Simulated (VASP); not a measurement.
# SiC (F-43m) in VASP: a series of runs

The runs below take SiC through single point, with r2SCAN+rVV10.

All numbers are computed with VASP 6.6.1; they aren't measurements. Logs are shortened: lines on timing, memory, paths and dates and some standing lists are left out, and cuts for length are marked.

**1. The cell of the first run**

It takes space group F-43m (No. 216, cubic). The conventional cell has a = 4.358 Å, b = 4.358 Å, c = 4.358 Å, α = 90.00°, β = 90.00°, γ = 90.00°. Si (site symmetry -43m) has 4 C at 1.89 Å within 2.5 Å. Within 2.5 Å of C (site symmetry -43m) lie 4 Si at 1.89 Å.

**2. Single point, r2SCAN+rVV10**

File POSCAR:

```
SiC
1.0
    0.0000000000      2.1790000000      2.1790000000
    2.1790000000      0.0000000000      2.1790000000
    2.1790000000      2.1790000000      0.0000000000
Si C
1 1
Direct
    0.0000000000      0.0000000000      0.0000000000
    0.2500000000      0.2500000000      0.2500000000
```

File INCAR.step1:

```
  PREC = Accurate
  ENCUT = 660
  ISMEAR = 0
  SIGMA = 0.1
  LREAL = F
  LASPH = T
  NELM = 120
  NBANDS = 11
  GGA = PE
  ALGO = Normal
  EDIFF = 1E-5
  LWAVE = T
  LCHARG = F
  GGA_COMPAT = F
```

File INCAR.step2:

```
  PREC = Accurate
  ENCUT = 660
  EDIFF = 1E-6
  ISMEAR = 0
  SIGMA = 0.1
  LREAL = F
  LASPH = T
  NELM = 120
  ALGO = Normal
  ISIF = 2
  LWAVE = F
  LCHARG = F
  METAGGA = R2SCAN
  LMIXTAU = T
  LUSE_VDW = T
  IVDW_NL = 2
  BPARAM = 11.95
  CPARAM = 0.0093
  NBANDS = 11
  ISTART = 1
  GGA_COMPAT = F
```

File KPOINTS:

```
Automatic mesh
0
Gamma
  8 8 8
```

Potentials or basis: VASP PAW PBE potentials, release 64 (Si, C).

Started as:

```bash
> cat potpaw_PBE.64/Si/POTCAR potpaw_PBE.64/C/POTCAR > POTCAR
> cp INCAR.step1 INCAR
> mpirun -np 1 vasp_std > vasp.out
> cp INCAR.step2 INCAR
> mpirun -np 1 vasp_std > vasp.out
```

OUTCAR:

```text
PREC = Accurate
   ENCUT = 660
   EDIFF = 1E-6
   ISMEAR = 0
   LREAL = F
   LASPH = T
   NELM = 120
   ISIF = 2
   METAGGA = R2SCAN
   IVDW_NL = 2
   BPARAM = 11.95
   ISTART = 1

 ion  position               nearest neighbor table
   1  0.000  0.000  0.000-   2 1.89   2 1.89   2 1.89   2 1.89
   2  0.250  0.250  0.250-   1 1.89   1 1.89   1 1.89   1 1.89

  LATTYP: Found a face centered cubic cell.
 ALAT       =     4.3580000000

  Lattice vectors:

 A1 = (   0.0000000000,   2.1790000000,   2.1790000000)
 A2 = (   2.1790000000,   0.0000000000,   2.1790000000)
 A3 = (   2.1790000000,   2.1790000000,   0.0000000000)

Analysis of symmetry for initial positions (statically):
=====================================================================
 Subroutine PRICEL returns:
 Original cell was already a primitive cell.

 Routine SETGRP: Setting up the symmetry group for a
 face centered cubic supercell.

 Subroutine GETGRP returns: Found 24 space group operations
 (whereof 24 operations were pure point group operations)
 out of a pool of 48 trial point group operations.

The static configuration has the point symmetry T_d .

Analysis of symmetry for dynamics (positions and initial velocities):
=====================================================================
 Subroutine PRICEL returns:
 Original cell was already a primitive cell.

 Routine SETGRP: Setting up the symmetry group for a
 face centered cubic supercell.

 Subroutine GETGRP returns: Found 24 space group operations
 (whereof 24 operations were pure point group operations)
 out of a pool of 48 trial point group operations.

The dynamic configuration has the point symmetry T_d .

 Subroutine INISYM returns: Found 24 space group operations
 (whereof 24 operations are pure point group operations),
 and found     1 'primitive' translations

----------------------------------------------------------------------------------------

                                     Primitive cell

  volume of cell :      20.6920

  direct lattice vectors                    reciprocal lattice vectors
     0.000000000  2.179000000  2.179000000    -0.229463056  0.229463056  0.229463056
     2.179000000  0.000000000  2.179000000     0.229463056 -0.229463056  0.229463056
     2.179000000  2.179000000  0.000000000     0.229463056  0.229463056 -0.229463056

  length of vectors
     3.081571352  3.081571352  3.081571352     0.397441672  0.397441672  0.397441672
[... 89 lines left out ...]
   POTIM  = 0.5000    time-step for ionic-motion
   TEBEG  =    0.0;   TEEND  =   0.0 temperature during run
   PSTRESS=    0.0 pullay stress
   NELECT =       8.0000    total number of electrons
   NUPDOWN=      -1.0000    fix difference up-down
   EMIN   =  10.00;   EMAX   =-10.00  energy-range for DOS
   EFERMI =   0.00;   METHOD = LEGACY
   ISMEAR =     0;   SIGMA  =   0.10  broadening in eV -4-tet -1-fermi 0-gaus
   EFERMI_NEDOS =   21; number of points for ismear=-14 and -15
   IALGO  =     38    algorithm
   IMIX   =      4    mixing-type and parameters
     AMIX     =   0.40;   BMIX     =  1.00
     AMIX_MAG =   1.60;   BMIX_MAG =  1.00
  volume/ion in A,a.u.               =      10.35        69.82
  Fermi-wavevector in a.u.,A,eV,Ry     =   1.192626  2.253736 19.352338  1.422357
  Thomas-Fermi vector in A             =   2.328660
   LORBIT       =      0    0 simple, 1 ext, 2 COOP (PROOUT), +10 PAW based schemes
   METAGGA = R2SCAN    functional components
   LHFCALC =     F    Hartree Fock is set to
   AEXX    =    0.0000 exact exchange contribution
   IVDW_NL    =     2    kernel type
   BPARAM     =11.9500
   IVDW    =     0    specifies the selected vdW correction
   LEPSILON=     F    determine dielectric tensor
   LRPA    =     F    only Hartree local field effects (RPA)
 non-spin polarized calculation
 Gauss-broadening in eV      SIGMA  =   0.10
  energy-cutoff  :      660.00
  volume of cell :       20.69
 maximum number of plane-waves:       821
 NGX is ok and might be reduce to    28

 number of electron       8.0000000 magnetization

 Free energy of the ion-electron system (eV)
  ---------------------------------------------------
  ext. energy  EPLUGINS =         0.00000000
  ---------------------------------------------------
  free energy    TOTEN  =       -19.22519567 eV

  energy without entropy =      -19.22519567  energy(sigma->0) =      -19.22519567

 E-fermi :   8.4820     XC(G=0): -11.9630

 val. band max:        7.9806778182   @ k =   0.0000   0.0000   0.0000
 cond. band min:       9.6724228014   @ k =   0.5000   0.5000   0.0000
 fundamental gap:      1.6917449832
 Fermi energy:         8.4819546629

 k-point     1 :       0.0000    0.0000    0.0000
  band No.  band energies     occupation
      1      -8.2093      2.00000
      2       7.9807      2.00000
      3       7.9807      2.00000
      4       7.9807      2.00000
      5      14.7910      0.00000
      6      15.8201      0.00000
      7      15.8201      0.00000
      8      15.8201      0.00000
      9      23.1822      0.00000
     10      23.1822      0.00000
     11      25.6857      0.00000
[... 309 lines left out ...]
 k-point    24 :      -0.3750    0.2500    0.1250
  band No.  band energies     occupation
      1      -3.9163      2.00000
      2      -0.1170      2.00000
      3       4.1249      2.00000
      4       5.6306      2.00000
      5      13.7349      0.00000
      6      15.8205      0.00000
      7      18.8692      0.00000
      8      19.8174      0.00000
      9      22.2993      0.00000
     10      25.2155      0.00000
     11      28.4809      0.00000

 [... further k-points ...]

------------------------ aborting loop because EDIFF is reached ----------------------------------------

  FORCE on cell =-STRESS in cart. coord.  units (eV):
  Direction    XX          YY          ZZ          XY          YZ          ZX
  --------------------------------------------------------------------------------------
  -------------------------------------------------------------------------------------
  Total       -0.1596352     -0.1596352     -0.1596352      0.0000000      0.0000000     -0.0000000
  in kB      -12.3605409    -12.3605409    -12.3605409      0.0000000      0.0000000     -0.0000000
  external PRESSURE =     -12.3605409 kB  Pullay stress =       0.0000000 kB

 VOLUME and BASIS-vectors are now :
 -----------------------------------------------------------------------------
  energy-cutoff  :      660.00
  volume of cell :       20.69
      direct lattice vectors                 reciprocal lattice vectors
     0.000000000  2.179000000  2.179000000    -0.229463056  0.229463056  0.229463056
     2.179000000  0.000000000  2.179000000     0.229463056 -0.229463056  0.229463056
     2.179000000  2.179000000  0.000000000     0.229463056  0.229463056 -0.229463056

 POSITION                                       TOTAL-FORCE (eV/Angst)
 -----------------------------------------------------------------------------------
      0.00000      0.00000      0.00000        -0.000000     -0.000000     -0.000000
      1.08950      1.08950      1.08950         0.000000      0.000000      0.000000
 -----------------------------------------------------------------------------------
    total drift:                               -0.000000     -0.000000     -0.000000

  FREE ENERGIE OF THE ION-ELECTRON SYSTEM (eV)
  ---------------------------------------------------
  free  energy   TOTEN  =       -19.2251956688 eV

  energy  without entropy=      -19.2251956688  energy(sigma->0) =      -19.22519567
```

OSZICAR.step1:

```text
N       E                     dE             d eps       ncg     rms          rms(c)
DAV:   1     0.615562236362E+01    0.61556E+01   -0.45731E+03   670   0.746E+02
DAV:   2    -0.161599504678E+02   -0.22316E+02   -0.20799E+02   797   0.121E+02
DAV:   3    -0.169113087436E+02   -0.75136E+00   -0.74837E+00   808   0.179E+01
DAV:   4    -0.169147610830E+02   -0.34523E-02   -0.34521E-02   739   0.143E+00
DAV:   5    -0.169147750291E+02   -0.13946E-04   -0.13946E-04   792   0.907E-02    0.880E+00
DAV:   6    -0.151177149956E+02    0.17971E+01   -0.64862E+00   704   0.114E+01    0.389E+00
DAV:   7    -0.150675598375E+02    0.50155E-01   -0.38246E-01   764   0.354E+00    0.177E+00
DAV:   8    -0.150597403635E+02    0.78195E-02   -0.20135E-02   728   0.953E-01    0.171E-01
DAV:   9    -0.150598545646E+02   -0.11420E-03   -0.16062E-03   810   0.230E-01    0.112E-01
DAV:  10    -0.150599646004E+02   -0.11004E-03   -0.23453E-04   719   0.935E-02    0.259E-02
DAV:  11    -0.150599668897E+02   -0.22893E-05   -0.41709E-05   761   0.336E-02
   1 F= -.15059967E+02 E0= -.15059967E+02  d E =-.464502E-11
```

Wall time 1.7 min (1 thread of Intel Xeon 8481C, shared host); peak memory 0.25 GiB.

Results:

| Item | Value |
| --- | --- |
| Free energy | -19.2252 eV |
| Pressure | -1.2 GPa |
| Band gap on the k mesh | 1.69 eV (least direct gap 5.03 eV) |

Caveat: the PAW data sets were made with another functional, which shifts forces and pressure a little.

**3. Single point, r2SCAN+rVV10 (9.69 Å³/atom)**

This run uses another cell than the first one, of 9.69 Å³/atom.

File POSCAR:

```
SiC
1.0
    0.0000000000      2.1316988242      2.1316988242
    2.1316988242      0.0000000000      2.1316988242
    2.1316988242      2.1316988242      0.0000000000
Si C
1 1
Direct
    0.0000000000      0.0000000000      0.0000000000
    0.2500000000      0.2500000000      0.2500000000
```

Changes to INCAR.step1 since step 2:

```diff
@@ -3,3 +3,3 @@
   ISMEAR = 0
-  SIGMA = 0.1
+  SIGMA = 0.02
   LREAL = F
```

Changes to INCAR.step2 since step 2:

```diff
@@ -4,3 +4,3 @@
   ISMEAR = 0
-  SIGMA = 0.1
+  SIGMA = 0.02
   LREAL = F
@@ -11,3 +11,3 @@
   LWAVE = F
-  LCHARG = F
+  LCHARG = T
   METAGGA = R2SCAN
@@ -18,2 +18,4 @@
   CPARAM = 0.0093
+  LELF = T
+  LVHAR = T
   NBANDS = 11
```

File KPOINTS:

```
regular mesh
0
Gamma
  10 10 10
```

Potentials or basis: VASP PAW PBE potentials, release 64 (Si, C).

Started as:

```bash
> cat potpaw_PBE.64/Si/POTCAR potpaw_PBE.64/C/POTCAR > POTCAR
> cp INCAR.step1 INCAR
> mpirun -np 1 vasp_std > vasp.out
> cp INCAR.step2 INCAR
> mpirun -np 1 vasp_std > vasp.out
```

Wall time 93 s (1 thread of Intel Xeon 8481C, shared host); peak memory 0.26 GiB.

Results (log left out):

| Quantity | Value |
| --- | --- |
| Free energy | -19.1688 eV |
| Pressure | 15.6 GPa |
| Band gap on the k mesh | 1.65 eV (least direct gap 5.11 eV) |

Levels at points of the mesh, in eV from the valence-band top:
```
           k point  band 1  band 2  band 3  band 4  band 5  band 6  band 7  band 8
(0.00, 0.00, 0.00)  -16.72    0.00    0.00    0.00    7.64    8.35    8.35    8.35
(0.50, 0.00, 0.00)  -12.84   -9.20   -1.12   -1.12    6.62    8.03    8.03   11.32
(0.50, 0.50, 0.00)  -11.30   -8.28   -3.47   -3.47    1.65    5.06   15.95   15.95
```

Caveat: the cell stands under pressure; the PAW data sets were made with another functional, which shifts forces and pressure a little.

**4. Single point, r2SCAN+rVV10 (10.61 Å³/atom)**

This run uses another cell than the first one, of 10.61 Å³/atom.

File POSCAR:

```
SiC
1.0
    0.0000000000      2.1976691040      2.1976691040
    2.1976691040      0.0000000000      2.1976691040
    2.1976691040      2.1976691040      0.0000000000
Si C
1 1
Direct
    0.0000000000      0.0000000000      0.0000000000
    0.2500000000      0.2500000000      0.2500000000
```

File INCAR.step1:

```
  PREC = Accurate
  ENCUT = 660
  ISMEAR = 0
  SIGMA = 0.02
  LREAL = False
  LASPH = True
  NELM = 120
  NBANDS = 11
  GGA = PE
  ALGO = Normal
  EDIFF = 1E-5
  LWAVE = True
  LCHARG = False
  GGA_COMPAT = False
```

File INCAR.step2:

```
  PREC = Accurate
  ENCUT = 660
  EDIFF = 1E-6
  ISMEAR = 0
  SIGMA = 0.02
  LREAL = False
  LASPH = True
  NELM = 120
  ALGO = Normal
  ISIF = 2
  LWAVE = False
  LCHARG = True
  METAGGA = R2SCAN
  LMIXTAU = True
  LUSE_VDW = True
  IVDW_NL = 2
  BPARAM = 11.95
  CPARAM = 0.0093
  LELF = True
  LVHAR = True
  NBANDS = 11
  ISTART = 1
  GGA_COMPAT = False
```

KPOINTS is that of step 3.

Started as:

```bash
> cat potpaw_PBE.64/Si/POTCAR potpaw_PBE.64/C/POTCAR > POTCAR
> cp INCAR.step1 INCAR
> mpirun -np 1 vasp_std > vasp.out
> cp INCAR.step2 INCAR
> mpirun -np 1 vasp_std > vasp.out
```

Wall time 2.2 min (1 thread of Intel Xeon 8481C, shared host); peak memory 0.26 GiB.

It converged, with:

```yaml
Free_energy: -19.2133 eV
Pressure: -6.7 GPa
Band_gap_on_the_k_mesh: 1.71 eV (least direct gap 5.00 eV)
```

Levels at points of the mesh, in eV from the valence-band top:
| k point | band 1 | band 2 | band 3 | band 4 | band 5 | band 6 | band 7 | band 8 |
| --- | --- | --- | --- | --- | --- | --- | --- | --- |
| (0.00, 0.00, 0.00) | -15.99 | 0.00 | 0.00 | 0.00 | 6.49 | 7.65 | 7.65 | 7.65 |
| (0.50, 0.00, 0.00) | -12.45 | -8.70 | -1.10 | -1.10 | 5.73 | 7.62 | 7.62 | 10.76 |
| (0.50, 0.50, 0.00) | -11.01 | -7.98 | -3.29 | -3.29 | 1.71 | 4.69 | 14.80 | 14.80 |

Caveat: the cell stands under tension; the PAW data sets were made with another functional, which shifts forces and pressure a little.

**5. Overview**

```tsv
cell	k mesh	smearing	gap on the mesh (eV)	pressure (GPa)
a = 3.082 Å, angles 60.0°, 2 atoms	8 × 8 × 8	gaussian 0.1 eV	1.69	-1.2
a = 3.015 Å, angles 60.0°, 2 atoms	10 × 10 × 10	gaussian 0.02 eV	1.65	15.6
a = 3.108 Å, angles 60.0°, 2 atoms	10 × 10 × 10	gaussian 0.02 eV	1.71	-6.7
```

Alike in all rows: task single point; level r2SCAN+rVV10; potentials or basis VASP PAW PBE potentials, release 64 (Si, C); no spin polarisation; cutoff (eV) 660.

Caveats: the PAW data sets were made with another functional, which shifts forces and pressure a little; the cell stands under pressure (at least some runs); the cell stands under tension (at least some runs).

Absolute energies hang on the potentials; compare differences alone.
